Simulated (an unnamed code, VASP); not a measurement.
## Li2Se in VASP and in the unnamed code

File POSCAR:

```
Li2Se
1.0
    0.0000000000      2.9935209417      2.9935209417
    2.9935209417      0.0000000000      2.9935209417
    2.9935209417      2.9935209417      0.0000000000
Se Li
1 2
Direct
    0.0000000000      0.0000000000      0.0000000000
    0.2500000000      0.2500000000      0.2500000000
    0.7500000000      0.7500000000      0.7500000000
```

INCAR.step1

```
SYSTEM = Li2Se
  PREC = Accurate
  ENCUT = 830
  ISMEAR = 0
  SIGMA = 0.01
  LREAL = .FALSE.
  LASPH = .TRUE.
  NELM = 120
  NBANDS = 13
  GGA = PE
  ALGO = Normal
  EDIFF = 1E-5
  LWAVE = .TRUE.
  LCHARG = .FALSE.
  GGA_COMPAT = .FALSE.
```

The input INCAR.step2:

```
SYSTEM = Li2Se
  PREC = Accurate
  ENCUT = 830
  EDIFF = 1E-6
  ISMEAR = 0
  SIGMA = 0.01
  LREAL = .FALSE.
  LASPH = .TRUE.
  NELM = 120
  ALGO = Normal
  ISIF = 2
  LWAVE = .FALSE.
  LCHARG = .TRUE.
  METAGGA = R2SCAN
  LMIXTAU = .TRUE.
  LELF = .TRUE.
  LVHAR = .TRUE.
  NBANDS = 13
  ISTART = 1
  GGA_COMPAT = .FALSE.
```

Contents of KPOINTS:

```
Automatic mesh
0
G
  8 8 8
  0 0 0
```

Input for the unnamed code:

```yaml
crystal:
  lattice:
    - [0.0, 2.9935209417, 2.9935209417]
    - [2.9935209417, 0.0, 2.9935209417]
    - [2.9935209417, 2.9935209417, 0.0]
  atoms:
    - { symbol: Se, position: [0.0, 0.0, 0.0] }
    - { symbol: Li, position: [0.25, 0.25, 0.25] }
    - { symbol: Li, position: [0.75, 0.75, 0.75] }
kpoints:
  mp_grid: { grid: [8, 8, 8] }
  band_path:
    path:
      - [0.0, 0.0, 0.0]
      - [0.5, 0.0, 0.5]
      - [0.625, 0.25, 0.625]
      - [0.375, 0.375, 0.75]
      - [0.5, 0.5, 0.5]
      - [0.5, 0.25, 0.75]
      - [0.0, 0.5, 0.5]
    npoints: 1
hamiltonian:
  xc: r2scan
scf:
  occupations: { method: fixed }
  n_extra_bands: 4
output:
  forces: true
  stress: true
  eigenvalues: true
  write_density: true
  write_potential: true
  elf: true
  volumetric_format: npy
```

Alike in both runs: task single point; functional r2SCAN; k mesh 8 × 8 × 8; no spin polarisation.

|  | VASP | unnamed code |
| --- | --- | --- |
| version | VASP 6.6.1 | unnamed code |
| potentials or method | VASP PAW PBE potentials, release 64 (Se, Li_sv) | plane waves, PAW |
| plane-wave cutoff (eV) | 830 | 500 |
| occupations | gaussian, width 0.01 eV | fixed |
| valence electrons in the cell | 12 | 22 |

```csv
,VASP,unnamed code,unnamed code less VASP
gap on the k mesh at the Fermi level (eV),3.46,3.48,+0.021
pressure (GPa),-0.2,0.0,+0.13
```

VASP's potentials were made for PBE, not for r2SCAN. VASP's potentials hold 12 valence electrons a cell and the unnamed code's 22, so a difference there can come from the potentials and not from the codes.

Cost of the runs:

|  | VASP | unnamed code |
| --- | --- | --- |
| wall time | not given | 4.7 s |
| run on | 1 core | 2 threads |
| processor | AMD EPYC 9R45 (Zen 5) | Arm Neoverse N1 |
| launch command | `mpirun -np 1 vasp_std > vasp.out` | `dft run input.yaml --threads 2 --pin off --max-ram 2211MiB --backend cpu --events-out ev --progress --plain --runs-dir out` |

Each run was timed once on a shared host, so it is rough. A time includes anything else that the run computed. The unnamed code was a development build. These times show the scale of the cost.
